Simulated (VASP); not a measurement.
Input of a VASP 6.6.1 run:

The input INCAR:

```
ALGO = Normal ; DIPOL = 0.5 0.5 0.296
EDIFF = 1E-6 ; ENCUT = 400
GGA = PE ; GGA_COMPAT = F
IDIPOL = 3 ; ISIF = 2
ISMEAR = 0 ; IVDW = 13
LASPH = T ; LCHARG = F
LDIPOL = T ; LREAL = F
LWAVE = F ; NBANDS = 18
NELM = 120 ; NELMDL = -8
PREC = Accurate ; SIGMA = 0.05
```

Contents of KPOINTS:

```
k-points
0
Gamma
  9 9 1
```

File POSCAR:

```
HfS2
1.0
    3.6184387089      0.0000000000      0.0000000000
   -1.8092193545      3.1336598439      0.0000000000
    0.0000000000      0.0000000000     18.4110907888
Hf S
1 2
Direct
    0.0000000000      0.0000000000      0.2963184233
    0.3333333333      0.6666666667      0.3753764982
    0.6666666667      0.3333333333      0.2172603484
```

Potentials or basis: VASP PAW PBE potentials, release 64 (Hf_pv, S).

The run is started by

```sh
$ cat potpaw_PBE.64/Hf_pv/POTCAR potpaw_PBE.64/S/POTCAR > POTCAR
$ mpirun -np 1 vasp_std > vasp.out
```

Question: What does it give for the band gap on the k mesh?

Answer: 1.25 eV (least direct gap 2.08 eV).

Question: What does it give for the dispersion energy per atom?

Answer: -0.196 eV.

Forces on the atoms (eV/Å):
```
Hf   0.000  0.000  0.000
S    0.000  0.000 -0.087
S    0.000  0.000  0.087
```

Caveat: spin-orbit coupling is left out, which moves the levels of the heavy elements.

Cost: the PBE+D4 single point behind this (3 atoms in its input) took 87 s (wall time) on one MPI rank of Intel Xeon 8481C. The host was shared with other jobs.
